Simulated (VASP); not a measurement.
# BaMnAsF (P4/nmm) in VASP: notebook

Runs on BaMnAsF. Level: PBE+U. Tasks: relaxation of shape and atoms at fixed volume, single point.

All numbers are computed with VASP 6.6.1; they aren't measurements. Logs are shortened: lines on timing, memory, paths and dates and some standing lists are left out, and cuts for length are marked.

## 1. The cell of the first run

It takes space group P4/nmm (No. 129, tetragonal). The conventional cell has a = 4.334 Å, b = 4.334 Å, c = 9.617 Å, α = 90.00°, β = 90.00°, γ = 90.00°. Ba (site symmetry 4mm) has 4 F at 2.64 Å and 4 As at 3.54 Å within 3.6 Å. Mn (site symmetry -4m2) has 4 As at 2.65 Å and 4 Mn at 3.06 Å within 3.5 Å. Within 3.6 Å of As (site symmetry 4mm) lie 4 Mn at 2.65 Å and 4 Ba at 3.54 Å. F (site symmetry -4m2) has 4 Ba at 2.64 Å and 4 F at 3.06 Å within 3.5 Å.

## 2. Relaxation of shape and atoms at fixed volume, PBE+U, collinear spin, antiferromagnetic start (22.58 Å³/atom)

File INCAR:

```
SYSTEM = BaMnAsF
PREC = Accurate
ENCUT = 600
EDIFF = 1E-7
ISMEAR = 0
SIGMA = 0.05
LREAL = .FALSE.
LASPH = .TRUE.
NELM = 200
ALGO = Normal
ISIF = 4
LWAVE = .FALSE.
LCHARG = .FALSE.
ISPIN = 2
MAGMOM = 0 0 4.78 -4.78 0 0 0 0
LORBIT = 11
LMAXMIX = 4
LDAU = .TRUE.
LDAUTYPE = 2
LDAUL = -1 2 -1 -1
LDAUU = 0 3.9 0 0
LDAUJ = 0 0 0 0
LDAUPRINT = 1
GGA = PE
IBRION = 2
NSW = 60
EDIFFG = -0.01
GGA_COMPAT = .FALSE.
NELMIN = 4
KPAR = 4
```

File KPOINTS:

```
regular mesh
0
G
  6 6 2
  0 0 0
```

File POSCAR:

```
BaMnAsF
1.0
    4.3339286078      0.0000000000      0.0000000000
    0.0000000000      4.3339286078      0.0000000000
    0.0000000000      0.0000000000      9.6173866435
Ba Mn As F
2 2 2 2
Direct
    0.5000000000      0.0000000000      0.3424037118
    0.0000000000      0.5000000000      0.6575962882
    0.5000000000      0.5000000000      0.0000000000
    0.0000000000      0.0000000000      0.0000000000
    0.5000000000      0.0000000000      0.8410536100
    0.0000000000      0.5000000000      0.1589463900
    0.5000000000      0.5000000000      0.5000000000
    0.0000000000      0.0000000000      0.5000000000
```

Potentials or basis: VASP PAW PBE potentials, release 64 (Ba_sv, Mn_pv, As, F).

Run with:

```console
$ cat potpaw_PBE.64/Ba_sv/POTCAR potpaw_PBE.64/Mn_pv/POTCAR potpaw_PBE.64/As/POTCAR potpaw_PBE.64/F/POTCAR > POTCAR
$ mpirun -np 4 vasp_std > vasp.out
```

OUTCAR:

```text
SYSTEM = BaMnAsF
   PREC = Accurate
   ENCUT = 600
   EDIFF = 1E-7
   ISMEAR = 0
   LREAL = .FALSE.
   LASPH = .TRUE.
   NELM = 200
   ISIF = 4
   ISPIN = 2
   LORBIT = 11
   GGA = PE
   IBRION = 2
   NSW = 60
   EDIFFG = -0.01
   NELMIN = 4

 ion  position               nearest neighbor table
   1  0.500  0.000  0.342-   7 2.64   8 2.64   7 2.64   8 2.64   6 3.54   6 3.54   6 3.54   6 3.54
                             4 3.94   3 3.94   4 3.94   3 3.94   2 4.31   2 4.31   2 4.31   2 4.31
   2  0.000  0.500  0.658-   7 2.64   8 2.64   8 2.64   7 2.64   5 3.54   5 3.54   5 3.54   5 3.54
                             3 3.94   4 3.94   4 3.94   3 3.94   1 4.31   1 4.31   1 4.31   1 4.31
   3  0.500  0.500  0.000-   5 2.65   6 2.65   5 2.65   6 2.65   4 3.06   4 3.06   4 3.06   4 3.06
                             2 3.94   1 3.94   2 3.94   1 3.94
   4  0.000  0.000  0.000-   5 2.65   6 2.65   6 2.65   5 2.65   3 3.06   3 3.06   3 3.06   3 3.06
                             1 3.94   2 3.94   2 3.94   1 3.94
   5  0.500  0.000  0.841-   3 2.65   4 2.65   3 2.65   4 2.65   2 3.54   2 3.54   2 3.54   2 3.54

   6  0.000  0.500  0.159-   3 2.65   4 2.65   4 2.65   3 2.65   1 3.54   1 3.54   1 3.54   1 3.54

   7  0.500  0.500  0.500-   1 2.64   2 2.64   1 2.64   2 2.64
   8  0.000  0.000  0.500-   1 2.64   2 2.64   2 2.64   1 2.64

  LATTYP: Found a simple tetragonal cell.
 ALAT       =     4.3339286078
 C/A-ratio  =     2.2190920788

  Lattice vectors:

 A1 = (   4.3339286078,   0.0000000000,   0.0000000000)
 A2 = (   0.0000000000,   4.3339286078,   0.0000000000)
 A3 = (   0.0000000000,   0.0000000000,   9.6173866435)

Analysis of symmetry for initial positions (statically):
=====================================================================
 Subroutine PRICEL returns:
 Original cell was already a primitive cell.

 Routine SETGRP: Setting up the symmetry group for a
 simple tetragonal supercell.

 Subroutine GETGRP returns: Found 16 space group operations
 (whereof  8 operations were pure point group operations)
 out of a pool of 16 trial point group operations.

The static configuration has the point symmetry D_2d.
 The point group associated with its full space group is D_4h.

Analysis of symmetry for dynamics (positions and initial velocities):
=====================================================================
 Subroutine PRICEL returns:
 Original cell was already a primitive cell.

 Routine SETGRP: Setting up the symmetry group for a
 simple tetragonal supercell.

 Subroutine GETGRP returns: Found 16 space group operations
 (whereof  8 operations were pure point group operations)
 out of a pool of 16 trial point group operations.

The dynamic configuration has the point symmetry D_2d.
 The point group associated with its full space group is D_4h.

Analysis of structural, dynamic, and magnetic symmetry:
=====================================================================
 Subroutine PRICEL returns:
 Original cell was already a primitive cell.

 Routine SETGRP: Setting up the symmetry group for a
 simple tetragonal supercell.

 Subroutine GETGRP returns: Found 16 space group operations
 (whereof  8 operations were pure point group operations)
 out of a pool of 16 trial point group operations.

The overall configuration has the point symmetry D_2d.
 The point group associated with its full space group is D_4h.

 Subroutine INISYM returns: Found 16 space group operations
[... 163 lines left out ...]

  FORCE on cell =-STRESS in cart. coord.  units (eV):
  Direction    XX          YY          ZZ          XY          YZ          ZX
  --------------------------------------------------------------------------------------
  -------------------------------------------------------------------------------------
  Total        1.8548594      1.8548594      1.7566557      0.0000000     -0.0000000      0.0000000
  in kB       16.4513293     16.4513293     15.5803301      0.0000000     -0.0000000      0.0000000
  external PRESSURE =      16.1609962 kB  Pullay stress =       0.0000000 kB
[... 203 lines left out ...]
--------------------------------------- Ionic step        6  -------------------------------------------

 number of electron      69.9999953 magnetization      -0.0000000

atom =   3  type =  2  l = 2

 onsite density matrix

spin component  1

  0.9112 -0.0000  0.0000 -0.0000 -0.0000
 -0.0000  0.9204  0.0000  0.0000 -0.0000
  0.0000  0.0000  0.9209  0.0000 -0.0000
 -0.0000  0.0000  0.0000  0.9204 -0.0000
 -0.0000 -0.0000 -0.0000 -0.0000  0.9252

spin component  2

  0.0509 -0.0000  0.0000  0.0000  0.0000
 -0.0000  0.0690 -0.0000  0.0000  0.0000
  0.0000 -0.0000  0.0325  0.0000  0.0000
  0.0000  0.0000  0.0000  0.0690  0.0000
  0.0000  0.0000  0.0000  0.0000  0.0699

 occupancies and eigenvectors

  o =  0.0325  v =  0.0000  0.0000  0.0000  0.0000  0.0000  0.0000 -0.0000  1.0000  0.0000 -0.0000      0.0000  0.0000  0.0000  0.0000  0.0000  0.0000  0.0000  0.0000  0.0000  0.0000
  o =  0.0509  v =  0.0000  0.0000  0.0000  0.0000  0.0000  1.0000  0.0000  0.0000  0.0000  0.0000      0.0000  0.0000  0.0000  0.0000  0.0000  0.0000  0.0000  0.0000  0.0000  0.0000
  o =  0.0690  v =  0.0000  0.0000  0.0000  0.0000  0.0000  0.0000  1.0000  0.0000 -0.0000 -0.0000      0.0000  0.0000  0.0000  0.0000  0.0000  0.0000  0.0000  0.0000  0.0000  0.0000
  o =  0.0690  v =  0.0000  0.0000  0.0000  0.0000  0.0000  0.0000 -0.0000  0.0000 -1.0000 -0.0000      0.0000  0.0000  0.0000  0.0000  0.0000  0.0000  0.0000  0.0000  0.0000  0.0000
  o =  0.0699  v =  0.0000  0.0000  0.0000  0.0000  0.0000  0.0000 -0.0000 -0.0000  0.0000 -1.0000      0.0000  0.0000  0.0000  0.0000  0.0000  0.0000  0.0000  0.0000  0.0000  0.0000
  o =  0.9112  v =  1.0000  0.0000  0.0000  0.0000  0.0000  0.0000  0.0000  0.0000  0.0000  0.0000      0.0000  0.0000  0.0000  0.0000  0.0000  0.0000  0.0000  0.0000  0.0000  0.0000
  o =  0.9204  v =  0.0000 -1.0000 -0.0000  0.0000 -0.0000  0.0000  0.0000  0.0000  0.0000  0.0000      0.0000  0.0000  0.0000  0.0000  0.0000  0.0000  0.0000  0.0000  0.0000  0.0000
  o =  0.9204  v =  0.0000 -0.0000  0.0000 -1.0000 -0.0000  0.0000  0.0000  0.0000  0.0000  0.0000      0.0000  0.0000  0.0000  0.0000  0.0000  0.0000  0.0000  0.0000  0.0000  0.0000
  o =  0.9209  v =  0.0000 -0.0000 -1.0000 -0.0000 -0.0000  0.0000  0.0000  0.0000  0.0000  0.0000      0.0000  0.0000  0.0000  0.0000  0.0000  0.0000  0.0000  0.0000  0.0000  0.0000
  o =  0.9252  v =  0.0000  0.0000  0.0000  0.0000 -1.0000  0.0000  0.0000  0.0000  0.0000  0.0000      0.0000  0.0000  0.0000  0.0000  0.0000  0.0000  0.0000  0.0000  0.0000  0.0000

atom =   4  type =  2  l = 2

 onsite density matrix

spin component  1

  0.0509 -0.0000  0.0000 -0.0000 -0.0000
 -0.0000  0.0690 -0.0000  0.0000  0.0000
  0.0000 -0.0000  0.0325  0.0000 -0.0000
 -0.0000  0.0000  0.0000  0.0690  0.0000
 -0.0000  0.0000 -0.0000  0.0000  0.0699

spin component  2

  0.9112 -0.0000  0.0000  0.0000 -0.0000
 -0.0000  0.9204  0.0000  0.0000 -0.0000
  0.0000  0.0000  0.9209 -0.0000 -0.0000
  0.0000  0.0000 -0.0000  0.9204  0.0000
 -0.0000 -0.0000 -0.0000  0.0000  0.9252

 occupancies and eigenvectors

  o =  0.0325  v =  0.0000 -0.0000  1.0000  0.0000  0.0000  0.0000  0.0000  0.0000  0.0000  0.0000      0.0000  0.0000  0.0000  0.0000  0.0000  0.0000  0.0000  0.0000  0.0000  0.0000
  o =  0.0509  v =  1.0000  0.0000  0.0000  0.0000  0.0000  0.0000  0.0000  0.0000  0.0000  0.0000      0.0000  0.0000  0.0000  0.0000  0.0000  0.0000  0.0000  0.0000  0.0000  0.0000
  o =  0.0690  v =  0.0000 -1.0000 -0.0000  0.0000 -0.0000  0.0000  0.0000  0.0000  0.0000  0.0000      0.0000  0.0000  0.0000  0.0000  0.0000  0.0000  0.0000  0.0000  0.0000  0.0000
  o =  0.0690  v =  0.0000 -0.0000  0.0000 -1.0000  0.0000  0.0000  0.0000  0.0000  0.0000  0.0000      0.0000  0.0000  0.0000  0.0000  0.0000  0.0000  0.0000  0.0000  0.0000  0.0000
  o =  0.0699  v =  0.0000 -0.0000 -0.0000  0.0000  1.0000  0.0000  0.0000  0.0000  0.0000  0.0000      0.0000  0.0000  0.0000  0.0000  0.0000  0.0000  0.0000  0.0000  0.0000  0.0000
  o =  0.9112  v =  0.0000  0.0000  0.0000  0.0000  0.0000  1.0000  0.0000  0.0000  0.0000  0.0000      0.0000  0.0000  0.0000  0.0000  0.0000  0.0000  0.0000  0.0000  0.0000  0.0000
  o =  0.9204  v =  0.0000  0.0000  0.0000  0.0000  0.0000  0.0000 -1.0000  0.0000 -0.0000  0.0000      0.0000  0.0000  0.0000  0.0000  0.0000  0.0000  0.0000  0.0000  0.0000  0.0000
  o =  0.9204  v =  0.0000  0.0000  0.0000  0.0000  0.0000  0.0000  0.0000  0.0000 -1.0000 -0.0000      0.0000  0.0000  0.0000  0.0000  0.0000  0.0000  0.0000  0.0000  0.0000  0.0000
  o =  0.9209  v =  0.0000  0.0000  0.0000  0.0000  0.0000  0.0000 -0.0000 -1.0000 -0.0000 -0.0000      0.0000  0.0000  0.0000  0.0000  0.0000  0.0000  0.0000  0.0000  0.0000  0.0000
  o =  0.9252  v =  0.0000  0.0000  0.0000  0.0000  0.0000  0.0000 -0.0000  0.0000  0.0000 -1.0000      0.0000  0.0000  0.0000  0.0000  0.0000  0.0000  0.0000  0.0000  0.0000  0.0000

 number of electron      69.9999953 magnetization       0.0000000

 Free energy of the ion-electron system (eV)
  ---------------------------------------------------
  ext. energy  EPLUGINS =         0.00000000
  ---------------------------------------------------
  free energy    TOTEN  =       -46.32525625 eV

  energy without entropy =      -46.32525625  energy(sigma->0) =      -46.32525625

 E-fermi :   3.5970     XC(G=0):  -9.4858

 val. band max:        3.3554862314   @ k =   0.0000   0.0000   0.0000
 cond. band min:       4.7053691501   @ k =   0.0000   0.0000   0.0000
 fundamental gap:      1.3498829187
 Fermi energy:         3.5969977085

 spin component 1

 k-point     1 :       0.0000    0.0000    0.0000
  band No.  band energies     occupation
      1     -46.9590      1.00000
      2     -46.9270      1.00000
      3     -46.9270      1.00000
      4     -42.2922      1.00000
      5     -42.2823      1.00000
      6     -42.2823      1.00000
[... 889 lines left out ...]
     41       7.6069      0.00000
     42       7.6069      0.00000
 Fermi energy:         3.5969977085

 spin component 2

 k-point     1 :       0.0000    0.0000    0.0000
  band No.  band energies     occupation
      1     -46.9590      1.00000
      2     -46.9270      1.00000
      3     -46.9270      1.00000
      4     -42.2922      1.00000
      5     -42.2823      1.00000
      6     -42.2823      1.00000
[... 924 lines left out ...]
  FREE ENERGIE OF THE ION-ELECTRON SYSTEM (eV)
  ---------------------------------------------------
  free  energy   TOTEN  =       -46.3252562533 eV

  energy  without entropy=      -46.3252562533  energy(sigma->0) =      -46.32525625

 reached required accuracy - stopping structural energy minimisation

 total charge

# of ion       s       p       d       tot
------------------------------------------
    1        2.004   5.627   0.253   7.884
    2        2.004   5.627   0.253   7.884
    3        0.277   6.219   4.871  11.368
    4        0.277   6.219   4.871  11.368
    5        1.204   1.605   0.016   2.826
    6        1.204   1.605   0.016   2.826
    7        1.731   4.363   0.000   6.094
    8        1.731   4.363   0.000   6.094
--------------------------------------------------
tot         10.432  35.628  10.282  56.343

 magnetization (x)

# of ion       s       p       d       tot
------------------------------------------
    1        0.000   0.000   0.000   0.000
    2        0.000   0.000   0.000   0.000
    3        0.052   0.057   4.297   4.406
    4       -0.052  -0.057  -4.297  -4.406
    5        0.000   0.000   0.000   0.000
    6        0.000   0.000   0.000   0.000
    7       -0.000  -0.002   0.000  -0.002
    8        0.000   0.002   0.000   0.002
--------------------------------------------------
tot          0.000   0.000   0.000   0.000
```

Wall time 12 min (4 MPI ranks of Intel Xeon Platinum 8259CL at 2.50GHz (Skylake/Cascade Lake), shared host); peak memory 0.6 GiB.

Results:

| Quantity | Value |
| --- | --- |
| Free energy | -46.3253 eV |
| Energy gained by relaxing | 0.6 meV/atom |
| Ionic steps | 6 |
| Pressure after relaxing | 1.4 GPa |
| Band gap on the k mesh | 1.35 eV |
| Net moment | 0.00 μB per cell |
| Site moments | Ba +0.00; Mn +4.41, -4.41; As +0.00; F -0.00, +0.00 μB |
| Valence electrons inside the program's atomic spheres | Ba 7.88; Mn 11.37; As 2.83; F 6.09 |

Forces in eV/Å, atoms in the order of the input:
```
Ba   0.000  0.000  0.002
Ba   0.000  0.000 -0.002
Mn   0.000  0.000  0.000
Mn   0.000  0.000  0.000
As   0.000  0.000  0.001
As   0.000  0.000 -0.001
F    0.000  0.000  0.000
F    0.000  0.000  0.000
```

The path:
```csv
step,energy change (eV),largest force (eV/Å),pressure (GPa),volume (Å³)
1,0.0000,0.2048,1.62,180.64
2,-0.0032,0.1120,1.52,180.64
3,-0.0046,0.0220,1.42,180.64
4,-0.0046,0.0232,1.41,180.64
5,-0.0046,0.0141,1.42,180.64
6,-0.0047,0.0023,1.43,180.64
```

Final structure:
```xyz
8
Lattice="4.3362 0.0000 0.0000 0.0000 4.3362 0.0000 0.0000 0.0000 9.6072" Properties=species:S:1:pos:R:3 pbc="T T T"
Ba    2.1681    0.0000    3.2668
Ba    0.0000    2.1681    6.3404
Mn    2.1681    2.1681    0.0000
Mn    0.0000    4.3362    0.0000
As    2.1681    0.0000    8.0794
As    4.3362    2.1681    1.5277
F     2.1681    2.1681    4.8036
F     0.0000    0.0000    4.8036
```

Levels at points of the mesh, in eV from the valence-band top:
Spin up:
```csv
k point,band 33,band 34,band 35,band 36,band 37,band 38
"(0.00, 0.00, 0.00)",-0.41,0.00,0.00,1.35,1.70,2.23
"(0.50, 0.00, 0.00)",-0.78,-0.51,-0.48,2.22,2.46,2.65
"(0.50, 0.50, 0.00)",-1.72,-1.72,-1.70,1.59,1.59,2.85
"(0.00, 0.00, 0.50)",-0.66,-0.01,-0.01,1.53,1.89,2.44
"(0.50, 0.00, 0.50)",-0.79,-0.50,-0.42,2.30,2.61,2.63
"(0.50, 0.50, 0.50)",-1.73,-1.69,-1.69,1.67,1.67,2.83
```
Spin down:
```tsv
k point	band 31	band 32	band 33	band 34	band 35	band 36	band 37	band 38	band 39	band 40
(0.00, 0.00, 0.00)	-1.39	-1.39	-0.41	0.00	0.00	1.35	1.70	2.23	2.95	3.08
(0.50, 0.00, 0.00)	-2.99	-1.14	-0.78	-0.51	-0.48	2.22	2.46	2.65	2.66	3.07
(0.50, 0.50, 0.00)	-2.34	-1.86	-1.72	-1.72	-1.70	1.59	1.59	2.85	2.87	2.88
(0.00, 0.00, 0.50)	-1.39	-1.39	-0.66	-0.01	-0.01	1.53	1.89	2.44	2.85	2.96
(0.50, 0.00, 0.50)	-3.00	-1.13	-0.79	-0.50	-0.42	2.30	2.61	2.63	2.65	3.09
(0.50, 0.50, 0.50)	-2.32	-1.87	-1.73	-1.69	-1.69	1.67	1.67	2.83	2.89	2.90
```

Eigenvalues of the final occupation matrices:
```csv
site,spin,trace,eigenvalues
site 3 d,1,4.60,0.91 0.92 0.92 0.92 0.93
site 3 d,2,0.29,0.03 0.05 0.07 0.07 0.07
site 4 d,1,0.29,0.03 0.05 0.07 0.07 0.07
site 4 d,2,4.60,0.91 0.92 0.92 0.92 0.93
```

Caveat: spin-orbit coupling is left out, which moves the levels of the heavy elements. A k mesh can miss the band edges.

## 3. Single point, PBE+U, collinear spin, antiferromagnetic start

This run uses another cell than the first one, of 23.04 Å³/atom.

POSCAR: that of step 2 with these lines changed.

```diff
@@ -2,5 +2,5 @@
 1.0
-    4.3339286078      0.0000000000      0.0000000000
-    0.0000000000      4.3339286078      0.0000000000
-    0.0000000000      0.0000000000      9.6173866435
+    4.3632127975      0.0000000000      0.0000000000
+    0.0000000000      4.3632127975      0.0000000000
+    0.0000000000      0.0000000000      9.6823709569
 Ba Mn As F
```

File INCAR.step1:

```
SYSTEM = BaMnAsF
PREC = Accurate ; ENCUT = 520
EDIFF = 1E-6 ; ISMEAR = 0
SIGMA = 0.05 ; LREAL = .False.
LASPH = .True. ; NELM = 200
ALGO = Normal ; ISIF = 2
LWAVE = .False. ; LCHARG = .True.
ISPIN = 2 ; MAGMOM = 0 0 4.8 -4.8 0 0 0 0
LMAXMIX = 4 ; LDAU = .True.
LDAUTYPE = 2 ; LDAUL = -1 2 -1 -1
LDAUU = 0 3.9 0 0 ; LDAUJ = 0 0 0 0
LDAUPRINT = 1 ; GGA = PE
NBANDS = 49 ; GGA_COMPAT = .False.
NEDOS = 2001 ; LORBIT = 11
```

File KPOINTS.step1:

```
regular mesh
0
Gamma
  6 6 2
  0 0 0
```

File INCAR.step2:

```
SYSTEM = BaMnAsF
PREC = Accurate ; ENCUT = 520
EDIFF = 1E-6 ; ISMEAR = -5
SIGMA = 0.05 ; LREAL = .False.
LASPH = .True. ; NELM = 200
ALGO = Normal ; ISIF = 2
LWAVE = .False. ; LCHARG = .False.
ISPIN = 2 ; MAGMOM = 0 0 4.8 -4.8 0 0 0 0
LORBIT = 11 ; LMAXMIX = 4
LDAU = .True. ; LDAUTYPE = 2
LDAUL = -1 2 -1 -1 ; LDAUU = 0 3.9 0 0
LDAUJ = 0 0 0 0 ; LDAUPRINT = 1
GGA = PE ; NBANDS = 49
NEDOS = 1001 ; ICHARG = 11
GGA_COMPAT = .False.
```

File KPOINTS.step2:

```
regular mesh
0
Gamma
  9 9 3
  0 0 0
```

Potentials or basis: VASP PAW PBE potentials, release 64 (Ba_sv, Mn_pv, As, F).

Run with:

```console
$ cat potpaw_PBE.64/Ba_sv/POTCAR potpaw_PBE.64/Mn_pv/POTCAR potpaw_PBE.64/As/POTCAR potpaw_PBE.64/F/POTCAR > POTCAR
$ cp INCAR.step1 INCAR
$ cp KPOINTS.step1 KPOINTS
$ mpirun -np 1 vasp_std > vasp.out
$ cp INCAR.step2 INCAR
$ cp KPOINTS.step2 KPOINTS
$ mpirun -np 1 vasp_std > vasp.out
```

Run time: 5.7 min. Hardware: 1 thread of Intel Xeon 6975P-C (Granite Rapids), shared host; peak memory 0.58 GiB.

It converged, with:

- Net moment: 0.00 μB per cell
- Site moments: Ba +0.00; Mn +4.42, -4.42; As +0.00; F -0.00, +0.00 μB
- Valence electrons inside the program's atomic spheres: Ba 7.87; Mn 11.35; As 2.81; F 6.09

Levels at points of the mesh, in eV from the valence-band top:
Spin up:
```
           k point  band 31  band 32  band 33  band 34  band 35  band 36  band 37  band 38  band 39  band 40
(0.00, 0.00, 0.00)    -1.36    -1.36    -0.42     0.00     0.00     1.35     1.73     2.11     2.96     3.11
```
Spin down:
| k point | band 32 | band 33 | band 34 | band 35 | band 36 | band 37 | band 38 | band 39 |
| --- | --- | --- | --- | --- | --- | --- | --- | --- |
| (0.00, 0.00, 0.00) | -1.36 | -0.42 | 0.00 | 0.00 | 1.35 | 1.73 | 2.11 | 2.96 |

Eigenvalues of the final occupation matrices:
| site | spin | trace | eigenvalues |
| --- | --- | --- | --- |
| site 3 d | 1 | 4.60 | 0.91 0.92 0.92 0.92 0.93 |
| site 3 d | 2 | 0.28 | 0.03 0.05 0.07 0.07 0.07 |
| site 4 d | 1 | 0.28 | 0.03 0.05 0.07 0.07 0.07 |
| site 4 d | 2 | 4.60 | 0.91 0.92 0.92 0.92 0.93 |

Caveat: spin-orbit coupling is left out, which moves the levels of the heavy elements.
